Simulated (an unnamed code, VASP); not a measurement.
**BP in VASP and in the unnamed code**

File INCAR:

```
ALGO = Normal ; EDIFF = 1E-6
ENCUT = 520 ; GGA = PE
ISIF = 2 ; ISMEAR = -1
LASPH = T ; LCHARG = T
LELF = T ; LREAL = F
LVHAR = T ; LWAVE = F
NBANDS = 11 ; NELM = 100
PREC = Accurate ; SIGMA = 0.02
```

File KPOINTS:

```
k-points
0
Gamma
  10 10 10
```

POSCAR

```
BP
1.0
    0.0359308452      2.2588802008      2.2588802008
    2.2588802008      0.0359308452      2.2588802008
    2.2588802008      2.2588802008      0.0359308452
B P
1 1
Direct
    0.0006742331      0.0006742331      0.0006742331
    0.2493257669      0.2493257669      0.2493257669
```

Input for the unnamed code:

```yaml
crystal:
  lattice:
    - [0.0359308452, 2.2588802008, 2.2588802008]
    - [2.2588802008, 0.0359308452, 2.2588802008]
    - [2.2588802008, 2.2588802008, 0.0359308452]
  atoms:
    - { symbol: B, position: [0.0006742331, 0.0006742331, 0.0006742331] }
    - { symbol: P, position: [0.2493257669, 0.2493257669, 0.2493257669] }
kpoints:
  mp_grid: { grid: [10, 10, 10] }
  band_path:
    path:
      - [0.0, 0.0, 0.0]
      - [-0.5, -0.5, 0.0]
      - [-0.375, -0.375, 0.25]
      - [-0.375, 0.0, 0.375]
      - [0.0, 0.0, 0.5]
      - [-0.5, -0.25, 0.25]
      - [-0.001302, 0.427083, 0.427083]
    npoints: 1
hamiltonian:
  xc: pbe
scf:
  occupations: { method: fermi_dirac, width: 0.02 }
  n_extra_bands: 4
output:
  forces: true
  stress: true
  eigenvalues: true
  write_density: true
  write_potential: true
  elf: true
  volumetric_format: npy
```

Change from the starting cell: epitaxial_111 strain -2.0%.

Alike in both runs: task single point; functional PBE; k mesh 10 × 10 × 10; occupations fermi-dirac, width 0.02 eV; no spin polarisation.

```csv
,VASP,unnamed code
version,VASP 6.6.1,unnamed code
potentials or method,"VASP PAW PBE potentials, release 64 (B, P)","plane waves, PAW"
plane-wave cutoff (eV),520,420
valence electrons in the cell,8,8
```

The unnamed code gave:

```
gap on the k mesh at the Fermi level (eV)                     : 1.09
pressure (GPa)                                                : 7.9
traceless stress, the component that is largest in VASP (GPa) : -3.23
rms of the force components (eV/Å)                            : 0.012
```

Question: Which values does VASP return?

Answer: gap on the k mesh at the Fermi level (eV): 1.09; pressure (GPa): 7.6; traceless stress, the component that is largest in VASP (GPa): -3.24; rms of the force components (eV/Å): 0.011.

Atom by atom the forces differ by 0.001 eV/Å (rms over components).

Cost of the runs:

|  | VASP | unnamed code |
| --- | --- | --- |
| wall time | not given | 1.9 s |
| run on | 1 core | 2 threads |
| processor | Intel Xeon 8259CL | AMD EPYC 7R13 (Zen 3) |
| launch command | `mpirun -np 1 vasp_std > vasp.out` | `dft run input.yaml --threads 2 --pin off --max-ram 29491MiB --backend cpu --events-out ev --progress --plain --runs-dir out` |

Each run was timed once on a shared host, so it is rough. A run may also have computed things that aren't shown. The unnamed code was a development build. These times show the scale of the cost.
